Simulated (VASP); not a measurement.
Input of a VASP 6.6.1 run:

File INCAR:

```
SYSTEM = TaO3
ALGO = Normal ; DIPOL = 0.5 0.5 0.295
EDIFF = 1E-6 ; ENCUT = 520
GGA = PE ; GGA_COMPAT = .False.
IDIPOL = 3 ; ISIF = 2
ISMEAR = 0 ; ISPIN = 2
IVDW = 12 ; LASPH = .True.
LCHARG = .False. ; LDIPOL = .True.
LMAXMIX = 4 ; LORBIT = 11
LREAL = .False. ; LWAVE = .False.
MAGMOM = 0 0 0 2 ; NBANDS = 26
NELM = 200 ; NELMDL = -8
PREC = Accurate ; SIGMA = 0.1
```

Contents of KPOINTS:

```
k-points
0
Gamma
  9 9 1
  0 0 0
```

File POSCAR:

```
TaO3
1.0
    3.0290624782      0.0000000000      0.0000000000
   -1.5145312391      2.6232450558      0.0000000000
    0.0000000000      0.0000000000     19.2535936247
Ta O
1 3
Direct
    0.0000000000      0.0000000000      0.2662773980
    0.3333333333      0.6666666667      0.3248013720
    0.6666666667      0.3333333333      0.2077534240
    1.2222222222     -0.2222222222      0.3824529471
```

Potentials or basis: VASP PAW PBE potentials, release 64 (Ta_pv, O).

Command:

```sh
$ cat potpaw_PBE.64/Ta_pv/POTCAR potpaw_PBE.64/O/POTCAR > POTCAR
$ mpirun -np 1 vasp_std > vasp.out
```

Task: What does it give for the largest force?

Result: 7.021 eV/Å.

Task: What does it give for the dispersion energy per atom?

Result: -0.136 eV.

Forces on the atoms (eV/Å):
```
Ta  -1.125  0.649 -0.922
O    3.784 -2.185 -4.903
O    1.043 -0.602  0.256
O   -3.702  2.137  5.570
```

Caveat: the standard files for N, O and F lose accuracy on very short bonds.

The PBE+D3(BJ) single point behind this (4 atoms in its input) took 8.8 min of wall time on one MPI rank of virtual AMD Turin. The host was shared with other jobs.
